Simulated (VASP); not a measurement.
# InGaO (P4/mmm) in VASP: single point with PBE

Aim: the single point of InGaO with PBE.

Everything below comes from runs of VASP 6.6.1. Logs are shortened: lines on timing, memory, paths and dates and some standing lists are left out, and cuts for length are marked.

## 1. The cell of the first run

The structure is tetragonal, space group P4/mmm (No. 123). Conventional cell: a = 4.128 Å, b = 4.128 Å, c = 4.162 Å, α = 90.00°, β = 90.00°, γ = 90.00°. Within 2.8 Å of In (site symmetry 4/mmm) lie 2 O at 2.08 Å. Ga (site symmetry 4/mmm) has 4 In at 2.92 Å and 8 O at 3.58 Å within 3.8 Å. Within 2.8 Å of O (site symmetry 4/mmm) lie 2 In at 2.08 Å.

The cell was generated, and may not be a known phase.

## 2. Single point, PBE

INCAR

```
PREC = Accurate
ENCUT = 600
EDIFF = 1E-6
ISMEAR = 0
SIGMA = 0.15
LREAL = F
LASPH = T
NELM = 120
ALGO = Normal
ISIF = 2
LWAVE = F
LCHARG = T
GGA = PE
LELF = T
LVHAR = T
NBANDS = 23
GGA_COMPAT = F
```

KPOINTS

```
Automatic mesh
0
Gamma
  4 4 4
```

POSCAR

```
InGaO
1.0
    4.1280110968      0.0000000000      0.0000000000
    0.0000000000      4.1280110968      0.0000000000
    0.0000000000      0.0000000000      4.1618965326
In Ga O
1 1 1
Direct
    0.5000000000      0.5000000000      0.0000000000
    0.0000000000      0.0000000000      0.0000000000
    0.5000000000      0.5000000000      0.5000000000
```

Potentials or basis: VASP PAW PBE potentials, release 64 (In_d, Ga_d, O).

Command:

```console
cat potpaw_PBE.64/In_d/POTCAR potpaw_PBE.64/Ga_d/POTCAR potpaw_PBE.64/O/POTCAR > POTCAR
mpirun -np 1 vasp_std > vasp.out
```

OUTCAR:

```text
PREC = Accurate
   ENCUT = 600
   EDIFF = 1E-6
   ISMEAR = 0
   LREAL = F
   LASPH = T
   NELM = 120
   ISIF = 2
   GGA = PE

 ion  position               nearest neighbor table
   1  0.500  0.500  0.000-   3 2.08   3 2.08   2 2.92   2 2.92   2 2.92   2 2.92
   2  0.000  0.000  0.000-   1 2.92   1 2.92   1 2.92   1 2.92
   3  0.500  0.500  0.500-   1 2.08   1 2.08

  LATTYP: Found a simple tetragonal cell.
 ALAT       =     4.1280110968
 C/A-ratio  =     1.0082086591

  Lattice vectors:

 A1 = (   4.1280110968,   0.0000000000,   0.0000000000)
 A2 = (   0.0000000000,   4.1280110968,   0.0000000000)
 A3 = (   0.0000000000,   0.0000000000,   4.1618965326)

Analysis of symmetry for initial positions (statically):
=====================================================================
 Subroutine PRICEL returns:
 Original cell was already a primitive cell.

 Routine SETGRP: Setting up the symmetry group for a
 simple tetragonal supercell.

 Subroutine GETGRP returns: Found 16 space group operations
 (whereof 16 operations were pure point group operations)
 out of a pool of 16 trial point group operations.

The static configuration has the point symmetry D_4h.

Analysis of symmetry for dynamics (positions and initial velocities):
=====================================================================
 Subroutine PRICEL returns:
 Original cell was already a primitive cell.

 Routine SETGRP: Setting up the symmetry group for a
 simple tetragonal supercell.

 Subroutine GETGRP returns: Found 16 space group operations
 (whereof 16 operations were pure point group operations)
 out of a pool of 16 trial point group operations.

The dynamic configuration has the point symmetry D_4h.

 Subroutine INISYM returns: Found 16 space group operations
 (whereof 16 operations are pure point group operations),
 and found     1 'primitive' translations

----------------------------------------------------------------------------------------

                                     Primitive cell

  volume of cell :      70.9207

  direct lattice vectors                    reciprocal lattice vectors
     4.128011097  0.000000000  0.000000000     0.242247411  0.000000000  0.000000000
     0.000000000  4.128011097  0.000000000     0.000000000  0.242247411  0.000000000
     0.000000000  0.000000000  4.161896533     0.000000000  0.000000000  0.240275075

  length of vectors
     4.128011097  4.128011097  4.161896533     0.242247411  0.242247411  0.240275075

  position of ions in fractional coordinates (direct lattice)
     0.500000000  0.500000000  0.000000000
     0.000000000  0.000000000  0.000000000
     0.500000000  0.500000000  0.500000000

  ion indices of the primitive-cell ions
   primitive index   ion index
                 1           1
                 2           2
                 3           3

----------------------------------------------------------------------------------------

 KPOINTS: Automatic mesh

Automatic generation of k-mesh.
 Grid dimensions read from file:
 generate k-points for:    4    4    4

 Generating k-lattice:

  Cartesian coordinates                     Fractional coordinates (reciprocal lattice)
     0.060561853  0.000000000  0.000000000     0.250000000  0.000000000  0.000000000
     0.000000000  0.060561853  0.000000000     0.000000000  0.250000000  0.000000000
     0.000000000  0.000000000  0.060068769     0.000000000  0.000000000  0.250000000

  Length of vectors
     0.060561853  0.060561853  0.060068769

  Shift w.r.t. Gamma in fractional coordinates (k-lattice)
     0.000000000  0.000000000  0.000000000

 Subroutine IBZKPT returns following result:
 ===========================================

 Found     18 irreducible k-points:

 Following reciprocal coordinates:
            Coordinates               Weight
  0.000000  0.000000  0.000000      1.000000
  0.250000  0.000000  0.000000      4.000000
  0.500000  0.000000  0.000000      2.000000
  0.250000  0.250000  0.000000      4.000000
  0.500000  0.250000  0.000000      4.000000
  0.500000  0.500000  0.000000      1.000000
[... 10 lines left out ...]
  0.500000  0.250000  0.500000      4.000000
  0.500000  0.500000  0.500000      1.000000
   k-points           NKPTS =     18   k-points in BZ     NKDIM =     18   number of bands    NBANDS=     23
   number of dos      NEDOS =    301   number of ions     NIONS =      3
   total plane-waves  NPLWV =  46656
   dimension x,y,z NGX =    36 NGY =   36 NGZ =   36
   dimension x,y,z NGXF=    72 NGYF=   72 NGZF=   72
   ions per type =               1   1   1
   NGX,Y,Z   is equivalent  to a cutoff of  14.50, 14.50, 14.38 a.u.
   NGXF,Y,Z  is equivalent  to a cutoff of  29.00, 29.00, 28.76 a.u.
 SYSTEM =  unknown system
   PREC   = accura    normal or accurate (medium, high low for compatibility)
   ISTART =      0    job   : 0-new  1-cont  2-samecut
   ICHARG =      2    charge: 1-file 2-atom 10-const
   ISPIN  =      1    spin polarized calculation?
   LNONCOLLINEAR =      F non collinear calculations
   LSORBIT =      F    spin-orbit coupling
   LASPH  =      T    aspherical Exc in radial PAW
   ENCUT  =  600.0 eV  44.10 Ry    6.64 a.u.   8.24  8.24  8.31*2*pi/ulx,y,z
   NELM   =    120;   NELMIN=  2; NELMDL= -5     # of ELM steps
   EDIFF  = 0.1E-05   stopping-criterion for ELM
   LREAL  =      F    real-space projection
   EDIFFG = 0.1E-04   stopping-criterion for IOM
   NSW    =      0    number of steps for IOM
   IBRION =     -1    ionic relax: 0-MD 1-quasi-New 2-CG
   NFREE  =      0    steps in history (QN), initial steepest desc. (CG)
   ISIF   =      2    stress and relaxation
   ISYM   =      2    0-nonsym 1-usesym 2-fastsym
   POTIM  = 0.5000    time-step for ionic-motion
   TEBEG  =    0.0;   TEEND  =   0.0 temperature during run
   PSTRESS=    0.0 pullay stress
   NELECT =      32.0000    total number of electrons
   NUPDOWN=      -1.0000    fix difference up-down
   EMIN   =  10.00;   EMAX   =-10.00  energy-range for DOS
   EFERMI =   0.00;   METHOD = LEGACY
   ISMEAR =     0;   SIGMA  =   0.15  broadening in eV -4-tet -1-fermi 0-gaus
   EFERMI_NEDOS =   21; number of points for ismear=-14 and -15
   IALGO  =     38    algorithm
   IMIX   =      4    mixing-type and parameters
     AMIX     =   0.40;   BMIX     =  1.00
     AMIX_MAG =   1.60;   BMIX_MAG =  1.00
  volume/ion in A,a.u.               =      23.64       159.53
  Fermi-wavevector in a.u.,A,eV,Ry     =   1.255646  2.372827 21.451577  1.576646
  Thomas-Fermi vector in A             =   2.389392
   LORBIT       =      0    0 simple, 1 ext, 2 COOP (PROOUT), +10 PAW based schemes
   GGA     = PE    functional components
   LHFCALC =     F    Hartree Fock is set to
   AEXX    =    0.0000 exact exchange contribution
   IVDW    =     0    specifies the selected vdW correction
   LEPSILON=     F    determine dielectric tensor
   LRPA    =     F    only Hartree local field effects (RPA)
 non-spin polarized calculation
 Gauss-broadening in eV      SIGMA  =   0.15
  energy-cutoff  :      600.00
  volume of cell :       70.92
 maximum number of plane-waves:      2400
 NGX is ok and might be reduce to    36
   NGX = 17   NGY = 17   NGZ = 17

 number of electron      31.9999990 magnetization

 Free energy of the ion-electron system (eV)
  ---------------------------------------------------
  ext. energy  EPLUGINS =         0.00000000
  ---------------------------------------------------
  free energy    TOTEN  =       -10.77685415 eV

  energy without entropy =      -10.76252799  energy(sigma->0) =      -10.76969107

 E-fermi :   3.1387     XC(G=0):  -8.9309

 val. band max:        3.1346599224   @ k =   0.2500   0.2500   0.2500
 cond. band min:       3.3069220694   @ k =   0.5000   0.2500   0.5000
 fundamental gap:      0.1722621470
 Fermi energy:         3.1387000223

 k-point     1 :       0.0000    0.0000    0.0000
  band No.  band energies     occupation
      1     -14.7108      2.00000
      2     -12.1188      2.00000
      3     -12.1047      2.00000
      4     -12.0549      2.00000
      5     -12.0549      2.00000
      6     -12.0220      2.00000
[... 15 lines left out ...]
     22      13.0973      0.00000
     23      13.0973      0.00000

 k-point     2 :       0.2500    0.0000    0.0000
  band No.  band energies     occupation
      1     -14.7015      2.00000
      2     -12.1096      2.00000
      3     -12.0603      2.00000
      4     -12.0551      2.00000
      5     -12.0526      2.00000
      6     -11.9994      2.00000
[... 15 lines left out ...]
     22      10.8650      0.00000
     23      11.2589      0.00000

 k-point     3 :       0.5000    0.0000    0.0000
  band No.  band energies     occupation
      1     -14.6921      2.00000
      2     -12.1009      2.00000
      3     -12.0553      2.00000
      4     -12.0502      2.00000
      5     -12.0095      2.00000
      6     -11.9761      2.00000
[... 15 lines left out ...]
     22      11.3774      0.00000
     23      11.3804      0.00000

 k-point     4 :       0.2500    0.2500    0.0000
  band No.  band energies     occupation
      1     -14.6929      2.00000
      2     -12.1162      2.00000
      3     -12.0580      2.00000
      4     -12.0528      2.00000
      5     -12.0399      2.00000
      6     -11.9847      2.00000
[... 15 lines left out ...]
     22      11.8251      0.00000
     23      12.7734      0.00000

 k-point     5 :       0.5000    0.2500    0.0000
  band No.  band energies     occupation
      1     -14.6843      2.00000
      2     -12.1134      2.00000
      3     -12.0583      2.00000
      4     -12.0558      2.00000
      5     -12.0287      2.00000
      6     -11.9697      2.00000
[... 15 lines left out ...]
     22      12.1543      0.00000
     23      12.4433      0.00000

 k-point     6 :       0.5000    0.5000    0.0000
  band No.  band energies     occupation
      1     -14.6764      2.00000
      2     -12.1263      2.00000
      3     -12.0614      2.00000
      4     -12.0614      2.00000
      5     -12.0471      2.00000
      6     -11.9631      2.00000
[... 15 lines left out ...]
     22      12.1567      0.00000
     23      14.2766      0.00000

 k-point     7 :       0.0000    0.0000    0.2500
  band No.  band energies     occupation
      1     -14.3691      2.00000
      2     -12.1157      2.00000
      3     -12.1044      2.00000
      4     -12.0567      2.00000
      5     -12.0567      2.00000
      6     -12.0216      2.00000
[... 197 lines left out ...]
     22      11.4230      0.00000
     23      11.8647      0.00000

 k-point    15 :       0.5000    0.0000    0.5000
  band No.  band energies     occupation
      1     -13.8831      2.00000
      2     -12.0911      2.00000
      3     -12.0548      2.00000
      4     -12.0532      2.00000
      5     -12.0089      2.00000
      6     -11.9756      2.00000
[... 15 lines left out ...]
     22      10.6222      0.00000
     23      13.0251      0.00000

 k-point    16 :       0.2500    0.2500    0.5000
  band No.  band energies     occupation
      1     -13.8826      2.00000
      2     -12.1100      2.00000
      3     -12.0624      2.00000
      4     -12.0541      2.00000
      5     -12.0389      2.00000
      6     -11.9842      2.00000
[... 15 lines left out ...]
     22      10.7010      0.00000
     23      12.6133      0.00000

 k-point    17 :       0.5000    0.2500    0.5000
  band No.  band energies     occupation
      1     -13.8716      2.00000
      2     -12.1042      2.00000
      3     -12.0606      2.00000
      4     -12.0598      2.00000
      5     -12.0313      2.00000
      6     -11.9694      2.00000
[... 15 lines left out ...]
     22      12.0008      0.00000
     23      13.2720      0.00000

 k-point    18 :       0.5000    0.5000    0.5000
  band No.  band energies     occupation
      1     -13.8600      2.00000
      2     -12.1177      2.00000
      3     -12.0664      2.00000
      4     -12.0664      2.00000
      5     -12.0525      2.00000
      6     -11.9629      2.00000
[... 15 lines left out ...]
     22      11.0723      0.00000
     23      15.5840      0.00000

------------------------ aborting loop because EDIFF is reached ----------------------------------------

  FORCE on cell =-STRESS in cart. coord.  units (eV):
  Direction    XX          YY          ZZ          XY          YZ          ZX
  --------------------------------------------------------------------------------------
  -------------------------------------------------------------------------------------
  Total       -0.0441703     -0.0441703      0.0867097      0.0000000     -0.0000000      0.0000000
  in kB       -0.9978562     -0.9978562      1.9588682      0.0000000     -0.0000000      0.0000000
  external PRESSURE =      -0.0122814 kB  Pullay stress =       0.0000000 kB

 VOLUME and BASIS-vectors are now :
 -----------------------------------------------------------------------------
  energy-cutoff  :      600.00
  volume of cell :       70.92
      direct lattice vectors                 reciprocal lattice vectors
     4.128011097  0.000000000  0.000000000     0.242247411  0.000000000  0.000000000
     0.000000000  4.128011097  0.000000000     0.000000000  0.242247411  0.000000000
     0.000000000  0.000000000  4.161896533     0.000000000  0.000000000  0.240275075

 POSITION                                       TOTAL-FORCE (eV/Angst)
 -----------------------------------------------------------------------------------
      2.06401      2.06401      0.00000         0.000000      0.000000      0.000000
      0.00000      0.00000      0.00000         0.000000      0.000000      0.000000
      2.06401      2.06401      2.08095         0.000000      0.000000      0.000000
 -----------------------------------------------------------------------------------
    total drift:                                0.000000      0.000000     -0.000000

  FREE ENERGIE OF THE ION-ELECTRON SYSTEM (eV)
  ---------------------------------------------------
  free  energy   TOTEN  =       -10.7768541471 eV

  energy  without entropy=      -10.7625279880  energy(sigma->0) =      -10.76969107
```

Run time: 40 s. Hardware: 1 thread of Intel Xeon 8481C, shared host; peak memory 0.22 GiB.

What came out:

- Free energy: -10.7769 eV
- Pressure: 0.0 GPa
- Band gap on the k mesh: zero (bands 16 and 17 overlap by 3.17 eV)

Caveat: the k points lie up to 0.38 Å⁻¹ apart, too coarse for converged energies and pressures of a metal; spin-orbit coupling is left out, which moves the levels of the heavy elements.

The gap in the log of VASP goes by the Fermi energy; the results here count the filled bands.